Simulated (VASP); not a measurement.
# B8N7 (a cell with a defect) in VASP: a series of runs

B8N7 (a cell with a defect) is run at these levels: PBE; tasks: single point.

All numbers are computed with VASP 6.6.1; they aren't measurements. Logs are shortened: lines on timing, memory, paths and dates and some standing lists are left out, and cuts for length are marked.

## Step 1: The cell of the first run

The cell holds a defect, 15 atoms: a = 4.936 Å, b = 4.936 Å, c = 5.108 Å, α = 104.99°, β = 104.99°, γ = 117.68°.

## Step 2: Single point, PBE

Contents of INCAR:

```
  PREC = Accurate
  ENCUT = 520
  EDIFF = 1E-6
  ISMEAR = 0
  SIGMA = 0.05
  LREAL = Auto
  LASPH = T
  NELM = 60
  ALGO = Normal
  ISIF = 2
  LWAVE = F
  LCHARG = F
  GGA = PE
  NBANDS = 42
  NELECT = 56.0
```

Contents of KPOINTS:

```
Automatic mesh
0
Gamma
  6 6 6
```

Contents of POSCAR:

```
B8N7
1.0
   -1.2770455854     -2.2119078376     -4.2240394007
   -1.2770455854     -2.2119078376      4.2240394007
   -2.5540911709      4.4238156750      0.0000000000
B N
8 7
Direct
    0.6667526990      0.6665806343      0.8333333333
    0.6667526990      0.6665806343      0.3333333333
    0.1667526990      0.1665806343      0.8333333333
    0.1667526990      0.1665806343      0.3333333333
    0.0834193657      0.5832473010      0.1666666667
    0.0834193657      0.5832473010      0.6666666667
    0.5834193657      0.0832473010      0.1666666667
    0.5834193657      0.0832473010      0.6666666667
    0.8936392446      0.5188113092      0.4156126384
    0.3540806343      0.9792526990      0.8333333333
    0.3540806343      0.9792526990      0.3333333333
    0.2707473010      0.3959193657      0.1666666667
    0.2707473010      0.3959193657      0.6666666667
    0.7707473010      0.8959193657      0.1666666667
    0.7707473010      0.8959193657      0.6666666667
```

Potentials or basis: VASP PAW PBE potentials, release 64 (B, N).

Started as:

```
> cat potpaw_PBE.64/B/POTCAR potpaw_PBE.64/N/POTCAR > POTCAR
> mpirun -np 1 vasp_std > vasp.out
```

OUTCAR:

```text
PREC = Accurate
   ENCUT = 520
   EDIFF = 1E-6
   ISMEAR = 0
   LREAL = Auto
   LASPH = T
   NELM = 60
   ISIF = 2
   GGA = PE
   NELECT = 56.0

 ion  position               nearest neighbor table
   1  0.667  0.667  0.833-  15 1.57  13 1.57  14 1.57
   2  0.667  0.667  0.333-  14 1.57  12 1.57  15 1.57   9 1.62
   3  0.167  0.167  0.833-  13 1.57  15 1.57  12 1.57  10 1.58
   4  0.167  0.167  0.333-  12 1.57  14 1.57  13 1.57  11 1.58
   5  0.083  0.583  0.167-  11 1.57  12 1.58   9 1.77
   6  0.083  0.583  0.667-   9 1.23  10 1.57  13 1.58
   7  0.583  0.083  0.167-  11 1.57  10 1.57  14 1.58   9 1.76
   8  0.583  0.083  0.667-  10 1.57  11 1.57  15 1.58
   9  0.894  0.519  0.416-   6 1.23   2 1.62   7 1.76   5 1.77
  10  0.354  0.979  0.833-   8 1.57   6 1.57   7 1.57   3 1.58
  11  0.354  0.979  0.333-   7 1.57   5 1.57   8 1.57   4 1.58
  12  0.271  0.396  0.167-   4 1.57   2 1.57   3 1.57   5 1.58
  13  0.271  0.396  0.667-   3 1.57   1 1.57   4 1.57   6 1.58
  14  0.771  0.896  0.167-   2 1.57   4 1.57   1 1.57   7 1.58
  15  0.771  0.896  0.667-   1 1.57   3 1.57   2 1.57   8 1.58

  LATTYP: Found a face centered orthorhombic cell.
 ALAT       =     5.1081823418
 B/A-ratio  =     1.6538326622
 C/A-ratio  =     1.7320508075

  Lattice vectors:

 A1 = (  -3.8311367563,   2.2119078374,   4.2240394007)
 A2 = (  -5.1081823417,  -0.0000000002,   0.0000000000)
 A3 = (  -1.2770455854,  -2.2119078376,   4.2240394007)

Analysis of symmetry for initial positions (statically):
=====================================================================
 Subroutine PRICEL returns:
 Original cell was already a primitive cell.

 Routine SETGRP: Setting up the symmetry group for a
 face centered orthorhombic supercell.

 Subroutine GETGRP returns: Found  1 space group operations
 (whereof  1 operations were pure point group operations)
 out of a pool of  8 trial point group operations.

The static configuration has the point symmetry C_1 .

Analysis of symmetry for dynamics (positions and initial velocities):
=====================================================================
 Subroutine PRICEL returns:
 Original cell was already a primitive cell.

 Routine SETGRP: Setting up the symmetry group for a
[... 145 lines left out ...]
   EMIN   =  10.00;   EMAX   =-10.00  energy-range for DOS
   EFERMI =   0.00;   METHOD = LEGACY
   ISMEAR =     0;   SIGMA  =   0.05  broadening in eV -4-tet -1-fermi 0-gaus
   EFERMI_NEDOS =   21; number of points for ismear=-14 and -15
   IALGO  =     38    algorithm
   IMIX   =      4    mixing-type and parameters
     AMIX     =   0.40;   BMIX     =  1.00
     AMIX_MAG =   1.60;   BMIX_MAG =  1.00
  volume/ion in A,a.u.               =       6.36        42.94
  Fermi-wavevector in a.u.,A,eV,Ry     =   1.370483  2.589838 25.554792  1.878224
  Thomas-Fermi vector in A             =   2.496265
   LORBIT       =      0    0 simple, 1 ext, 2 COOP (PROOUT), +10 PAW based schemes
   GGA     = PE    functional components
   LHFCALC =     F    Hartree Fock is set to
   AEXX    =    0.0000 exact exchange contribution
   IVDW    =     0    specifies the selected vdW correction
   LEPSILON=     F    determine dielectric tensor
   LRPA    =     F    only Hartree local field effects (RPA)
 non-spin polarized calculation
 Gauss-broadening in eV      SIGMA  =   0.05
  energy-cutoff  :      520.00
  volume of cell :       95.45
 maximum number of plane-waves:      2616
 NGX is ok and might be reduce to    40

 number of electron      56.0000003 magnetization

 Free energy of the ion-electron system (eV)
  ---------------------------------------------------
  ext. energy  EPLUGINS =         0.00000000
  ---------------------------------------------------
  free energy    TOTEN  =      -142.21438585 eV

  energy without entropy =     -142.20962960  energy(sigma->0) =     -142.21200773

 E-fermi :   5.5225     XC(G=0): -12.1527

 val. band max:        5.5160882133   @ k =  -0.1667   0.0000   0.3333
 cond. band min:       5.5238527124   @ k =   0.5000   0.5000   0.3333
 fundamental gap:      0.0077644991
 Fermi energy:         5.5225446458

 k-point     1 :       0.0000    0.0000    0.0000
  band No.  band energies     occupation
      1     -13.0515      2.00000
      2      -9.7115      2.00000
      3      -9.1606      2.00000
      4      -8.9291      2.00000
      5      -8.5813      2.00000
      6      -8.5782      2.00000
[... 1021 lines left out ...]
     39      15.5413      0.00000
     40      16.2497      0.00000

 [... further k-points ...]

 [bands above 40 left out]

------------------------ aborting loop because EDIFF is reached ----------------------------------------

  FORCE on cell =-STRESS in cart. coord.  units (eV):
  Direction    XX          YY          ZZ          XY          YZ          ZX
  --------------------------------------------------------------------------------------
  -------------------------------------------------------------------------------------
  Total      -27.7607313    -33.4558999    -34.9235953     -5.2784287     -1.9911629      4.0285590
  in kB     -465.9615800   -561.5545142   -586.1896607    -88.5979892    -33.4215048     67.6190296
  external PRESSURE =    -537.9019183 kB  Pullay stress =       0.0000000 kB

 VOLUME and BASIS-vectors are now :
 -----------------------------------------------------------------------------
  energy-cutoff  :      520.00
  volume of cell :       95.45
      direct lattice vectors                 reciprocal lattice vectors
    -1.277045585 -2.211907838 -4.224039401    -0.195764351 -0.113024601 -0.118370108
    -1.277045585 -2.211907838  4.224039401    -0.195764351 -0.113024601  0.118370108
    -2.554091171  4.423815675  0.000000000    -0.195764351  0.113024601  0.000000000

 POSITION                                       TOTAL-FORCE (eV/Angst)
 -----------------------------------------------------------------------------------
     -3.83114      0.73730     -0.00073        -0.041726      0.233466      4.211484
     -2.55409     -1.47461     -0.00073        -1.161941      0.464541      0.088270
     -2.55409      2.94921     -0.00073         0.373987     -0.069528     -0.423881
     -1.27705      0.73730     -0.00073         0.071633      0.126708     -0.281849
     -1.27705     -0.73730      2.11129        -3.664972      1.351561     -2.078321
     -2.55409      1.47461      2.11129        -9.572269      1.754846     -6.834580
     -1.27705     -0.73730     -2.11275         0.226637      0.760174     -0.587341
     -2.55409      1.47461     -2.11275         3.038113      2.465572     -1.582505
     -2.86528     -1.28562     -1.58329        14.595816     -6.512764      6.021106
     -3.83114      0.73730      2.64075        -2.926958     -0.425420      1.000024
     -2.55409     -1.47461      2.64075         0.046875     -0.383436      0.915494
     -1.27705     -0.73730      0.52873         0.678487     -0.101240      1.276502
     -2.55409      1.47461      0.52873        -0.858690      0.439435     -0.916722
     -2.55409     -2.94921      0.52873         0.372360     -0.308123     -1.287014
     -3.83114     -0.73730      0.52873        -1.177353      0.204207      0.479334
 -----------------------------------------------------------------------------------
    total drift:                               -0.001858      0.001005      0.003606

  FREE ENERGIE OF THE ION-ELECTRON SYSTEM (eV)
  ---------------------------------------------------
  free  energy   TOTEN  =      -142.2143858511 eV

  energy  without entropy=     -142.2096296030  energy(sigma->0) =     -142.21200773
```

stdout:

```text
POSCAR found type information on POSCAR B N
 POSCAR found :  2 types and      15 ions
 scaLAPACK will be used
 LDA part: xc-table for (Slater+PW92), standard interpolation
 POSCAR, INCAR and KPOINTS ok, starting setup
 FFT: planning ... GRIDC
 FFT: planning ... GRID_SOFT
 FFT: planning ... GRID
 WAVECAR not read
 entering main loop
 the old and the new charge density differ
 old charge density:    59.00000 new   56.00000
    0.188E+01
```

It took 32 min on 1 thread of Intel Xeon 8259CL, shared host; peak memory 0.43 GiB.

What came out:

| Item | Value |
| --- | --- |
| Free energy | -142.2144 eV |
| Largest force | 17.079 eV/Å |

Forces in eV/Å, atoms in the order of the input:
```
B   -0.042  0.233  4.211
B   -1.162  0.465  0.088
B    0.374 -0.070 -0.424
B    0.072  0.127 -0.282
B   -3.665  1.352 -2.078
B   -9.572  1.755 -6.835
B    0.227  0.760 -0.587
B    3.038  2.466 -1.583
N   14.596 -6.513  6.021
N   -2.927 -0.425  1.000
N    0.047 -0.383  0.915
N    0.678 -0.101  1.277
N   -0.859  0.439 -0.917
N    0.372 -0.308 -1.287
N   -1.177  0.204  0.479
```

Levels at points of the mesh, in eV from the Fermi level:
| k point | band 24 | band 25 | band 26 | band 27 | band 28 | band 29 | band 30 | band 31 | band 32 | band 33 |
| --- | --- | --- | --- | --- | --- | --- | --- | --- | --- | --- |
| (0.00, 0.00, 0.00) | -1.46 | -1.25 | -0.32 | 0.04 | 0.42 | 0.60 | 5.51 | 6.07 | 6.89 | 7.86 |
| (0.50, 0.00, 0.00) | -1.59 | -1.24 | -1.17 | -0.72 | -0.29 | 0.18 | 3.44 | 5.14 | 5.75 | 7.95 |
| (0.00, 0.50, 0.50) | -1.80 | -1.36 | -1.09 | -0.78 | -0.60 | 0.38 | 3.44 | 4.90 | 5.70 | 7.82 |
| (0.00, 0.50, 0.00) | -1.56 | -1.51 | -1.16 | -0.76 | -0.29 | 0.22 | 3.62 | 4.84 | 5.99 | 8.23 |
| (0.50, 0.00, 0.50) | -1.87 | -1.44 | -1.13 | -1.02 | -0.02 | 0.35 | 3.35 | 4.97 | 5.78 | 7.88 |
| (0.50, 0.50, 0.00) | -1.84 | -0.79 | -0.53 | -0.37 | 0.19 | 0.20 | 3.64 | 6.30 | 6.78 | 7.50 |
| (0.00, 0.00, 0.50) | -1.79 | -1.08 | -1.01 | -0.48 | 0.06 | 0.29 | 3.45 | 5.71 | 5.82 | 9.07 |
| (0.50, 0.50, 0.50) | -2.42 | -1.59 | -1.25 | -1.22 | -0.93 | 0.44 | 3.55 | 3.93 | 5.25 | 7.86 |

Caveat: the cell carries a net charge on a neutralising background, which shifts energy and pressure; the cell differs from its parent crystal (atoms taken out, atom 9 moved 0.125 of the way to it and -0.175 Å across, host rigid); the cell is charged against a uniform background, so pressure and absolute levels hang on convention.

## Step 3: Single point, PBE

Contents of INCAR:

```
PREC     = Accurate       # precision mode
ENCUT    = 520            # plane-wave cutoff, eV
EDIFF    = 1E-6           # SCF threshold, eV
ISMEAR   = 0              # smearing method
SIGMA    = 0.05           # smearing width, eV
LREAL    = Auto         
LASPH    = True           # aspherical terms in the spheres
NELM     = 80             # most SCF steps
ALGO     = Normal         # electronic algorithm
ISIF     = 2              # what is computed and relaxed
LWAVE    = False          # write WAVECAR
LCHARG   = True           # write CHGCAR
GGA      = PE             # functional
LELF     = True           # ELF
LVHAR    = True         
NBANDS   = 42             # bands
NELECT   = 56.0
```

KPOINTS is that of step 2.

POSCAR, as its differences from that of step 2:

```diff
@@ -16,3 +16,3 @@
     0.5834193657      0.0832473010      0.6666666667
-    0.8936392446      0.5188113092      0.4156126384
+    0.6958461934      0.3210182581      0.3792161129
     0.3540806343      0.9792526990      0.8333333333
```

Potentials or basis: VASP PAW PBE potentials, release 64 (B, N).

Started as:

```
> cat potpaw_PBE.64/B/POTCAR potpaw_PBE.64/N/POTCAR > POTCAR
> mpirun -np 1 vasp_std > vasp.out
```

OUTCAR:

```text
PREC = Accurate
   ENCUT = 520
   EDIFF = 1E-6
   ISMEAR = 0
   LREAL = Auto
   LASPH = True
   NELM = 80
   ISIF = 2
   GGA = PE
   NELECT = 56.0

 ion  position               nearest neighbor table
   1  0.667  0.667  0.833-  15 1.57  13 1.57  14 1.57
   2  0.667  0.667  0.333-  14 1.57  12 1.57  15 1.57   9 1.84
   3  0.167  0.167  0.833-  13 1.57  15 1.57  12 1.57  10 1.58
   4  0.167  0.167  0.333-  12 1.57  14 1.57  13 1.57  11 1.58
   5  0.083  0.583  0.167-  11 1.57  12 1.58
   6  0.083  0.583  0.667-  10 1.57  13 1.58   9 1.66
   7  0.583  0.083  0.167-   9 1.13  11 1.57  10 1.57  14 1.58
   8  0.583  0.083  0.667-  10 1.57  11 1.57  15 1.58
   9  0.696  0.321  0.379-   7 1.13  11 1.64   6 1.66   2 1.84
  10  0.354  0.979  0.833-   8 1.57   6 1.57   7 1.57   3 1.58
  11  0.354  0.979  0.333-   7 1.57   5 1.57   8 1.57   4 1.58   9 1.64
  12  0.271  0.396  0.167-   4 1.57   2 1.57   3 1.57   5 1.58
  13  0.271  0.396  0.667-   3 1.57   1 1.57   4 1.57   6 1.58
  14  0.771  0.896  0.167-   2 1.57   4 1.57   1 1.57   7 1.58
  15  0.771  0.896  0.667-   1 1.57   3 1.57   2 1.57   8 1.58

  LATTYP: Found a face centered orthorhombic cell.
 ALAT       =     5.1081823418
 B/A-ratio  =     1.6538326622
 C/A-ratio  =     1.7320508075

  Lattice vectors:

 A1 = (  -3.8311367563,   2.2119078374,   4.2240394007)
 A2 = (  -5.1081823417,  -0.0000000002,   0.0000000000)
 A3 = (  -1.2770455854,  -2.2119078376,   4.2240394007)

Analysis of symmetry for initial positions (statically):
=====================================================================
 Subroutine PRICEL returns:
 Original cell was already a primitive cell.

 Routine SETGRP: Setting up the symmetry group for a
 face centered orthorhombic supercell.

 Subroutine GETGRP returns: Found  1 space group operations
 (whereof  1 operations were pure point group operations)
 out of a pool of  8 trial point group operations.
[... 176 lines left out ...]
 maximum number of plane-waves:      2616
 NGX is ok and might be reduce to    40

 number of electron      56.0000004 magnetization

 Free energy of the ion-electron system (eV)
  ---------------------------------------------------
  ext. energy  EPLUGINS =         0.00000000
  ---------------------------------------------------
  free energy    TOTEN  =      -136.49170268 eV

  energy without entropy =     -136.48861679  energy(sigma->0) =     -136.49015973

 E-fermi :   6.1040     XC(G=0): -12.1594

 val. band max:        6.1034689153   @ k =   0.5000   0.5000   0.0000
 cond. band min:       6.1092280934   @ k =   0.5000  -0.0000   0.0000
 fundamental gap:      0.0057591780
 Fermi energy:         6.1039723130

 k-point     1 :       0.0000    0.0000    0.0000
  band No.  band energies     occupation
      1     -14.5677      2.00000
      2     -11.1001      2.00000
      3      -9.0176      2.00000
      4      -8.7283      2.00000
      5      -8.3241      2.00000
      6      -8.1684      2.00000
[... 1021 lines left out ...]
     39      15.6018      0.00000
     40      16.1949      0.00000

 [... further k-points ...]

 [bands above 40 left out]

------------------------ aborting loop because EDIFF is reached ----------------------------------------

  FORCE on cell =-STRESS in cart. coord.  units (eV):
  Direction    XX          YY          ZZ          XY          YZ          ZX
  --------------------------------------------------------------------------------------
  -------------------------------------------------------------------------------------
  Total      -15.7336649    -29.3857374    -31.4568438     -6.0018802      5.6702506    -11.4044684
  in kB     -264.0882657   -493.2371745   -528.0005238   -100.7410638     95.1746870   -191.4230600
  external PRESSURE =    -428.4419880 kB  Pullay stress =       0.0000000 kB

 VOLUME and BASIS-vectors are now :
 -----------------------------------------------------------------------------
  energy-cutoff  :      520.00
  volume of cell :       95.45
      direct lattice vectors                 reciprocal lattice vectors
    -1.277045585 -2.211907838 -4.224039401    -0.195764351 -0.113024601 -0.118370108
    -1.277045585 -2.211907838  4.224039401    -0.195764351 -0.113024601  0.118370108
    -2.554091171  4.423815675  0.000000000    -0.195764351  0.113024601  0.000000000

 POSITION                                       TOTAL-FORCE (eV/Angst)
 -----------------------------------------------------------------------------------
     -3.83114      0.73730     -0.00073        -0.502591      0.476392      3.782135
     -2.55409     -1.47461     -0.00073         0.192067      1.697144      2.346119
     -2.55409      2.94921     -0.00073         0.304946     -0.085230      0.483521
     -1.27705      0.73730     -0.00073         0.531413      0.664805      1.761653
     -1.27705     -0.73730      2.11129        -0.207963     -2.416828     -3.470461
     -2.55409      1.47461      2.11129         0.247381     -0.159595     -2.505107
     -1.27705     -0.73730     -2.11275        22.466844     -4.004289    -13.679132
     -2.55409      1.47461     -2.11275         1.193349      2.923665     -2.222357
     -2.26713     -0.57163     -1.58329       -25.665933     -2.903004     10.952755
     -3.83114      0.73730      2.64075         0.662844     -0.089160      1.229706
     -2.55409     -1.47461      2.64075        -0.030601      3.773042      2.729872
     -1.27705     -0.73730      0.52873         0.695944      0.549974      2.723658
     -2.55409      1.47461      0.52873        -0.262651     -0.036035     -0.194690
     -2.55409     -2.94921      0.52873         0.733660     -0.042129     -3.243109
     -3.83114     -0.73730      0.52873        -0.358709     -0.348752     -0.694563
 -----------------------------------------------------------------------------------
    total drift:                               -0.001757      0.001002      0.003868

  FREE ENERGIE OF THE ION-ELECTRON SYSTEM (eV)
  ---------------------------------------------------
  free  energy   TOTEN  =      -136.4917026805 eV

  energy  without entropy=     -136.4886167882  energy(sigma->0) =     -136.49015973
```

OSZICAR:

```text
N       E                     dE             d eps       ncg     rms          rms(c)
DAV:   1     0.187751482391E+03    0.18775E+03   -0.29298E+04  9408   0.129E+03
DAV:   2    -0.127390797132E+03   -0.31514E+03   -0.30102E+03 11480   0.291E+02
DAV:   3    -0.143449856524E+03   -0.16059E+02   -0.15936E+02 12016   0.654E+01
DAV:   4    -0.143619429424E+03   -0.16957E+00   -0.16931E+00 12040   0.686E+00
DAV:   5    -0.143621589529E+03   -0.21601E-02   -0.21594E-02 12152   0.734E-01    0.187E+01
DAV:   6    -0.137068618901E+03    0.65530E+01   -0.23533E+01 11592   0.202E+01    0.896E+00
DAV:   7    -0.136591273342E+03    0.47735E+00   -0.20561E+00 11672   0.783E+00    0.528E+00
DAV:   8    -0.136493597696E+03    0.97676E-01   -0.31004E-01 11568   0.324E+00    0.207E+00
DAV:   9    -0.136492564052E+03    0.10336E-02   -0.72511E-02 11848   0.136E+00    0.393E-01
DAV:  10    -0.136491486229E+03    0.10778E-02   -0.72697E-03 11536   0.483E-01    0.204E-01
DAV:  11    -0.136491643893E+03   -0.15766E-03   -0.14892E-03 11632   0.218E-01    0.629E-02
DAV:  12    -0.136491690421E+03   -0.46528E-04   -0.20690E-04 11608   0.850E-02    0.236E-02
DAV:  13    -0.136491698804E+03   -0.83822E-05   -0.24748E-05 11512   0.294E-02    0.125E-02
DAV:  14    -0.136491702057E+03   -0.32538E-05   -0.63834E-06 11696   0.148E-02    0.488E-03
DAV:  15    -0.136491702681E+03   -0.62318E-06   -0.91588E-07  6808   0.579E-03
   1 F= -.13649170E+03 E0= -.13649016E+03  d E =-.308589E-02
```

It took 34 min on 1 thread of Intel Xeon 8259CL, shared host; peak memory 0.43 GiB.

What came out:

```yaml
Free_energy: -136.4917 eV
Largest_force: 28.056 eV/Å
```

Forces in eV/Å, atoms in the order of the input:
```
B    -0.503   0.476   3.782
B     0.192   1.697   2.346
B     0.305  -0.085   0.484
B     0.531   0.665   1.762
B    -0.208  -2.417  -3.470
B     0.247  -0.160  -2.505
B    22.467  -4.004 -13.679
B     1.193   2.924  -2.222
N   -25.666  -2.903  10.953
N     0.663  -0.089   1.230
N    -0.031   3.773   2.730
N     0.696   0.550   2.724
N    -0.263  -0.036  -0.195
N     0.734  -0.042  -3.243
N    -0.359  -0.349  -0.695
```

Caveat: the cell carries a net charge on a neutralising background, which shifts energy and pressure; the cell differs from its parent crystal (atoms taken out, atom 9 moved 0.250 of the way to it and +0.700 Å across, host rigid); the cell is charged against a uniform background, so pressure and absolute levels hang on convention.

(Part 1 of 2 ends here.)
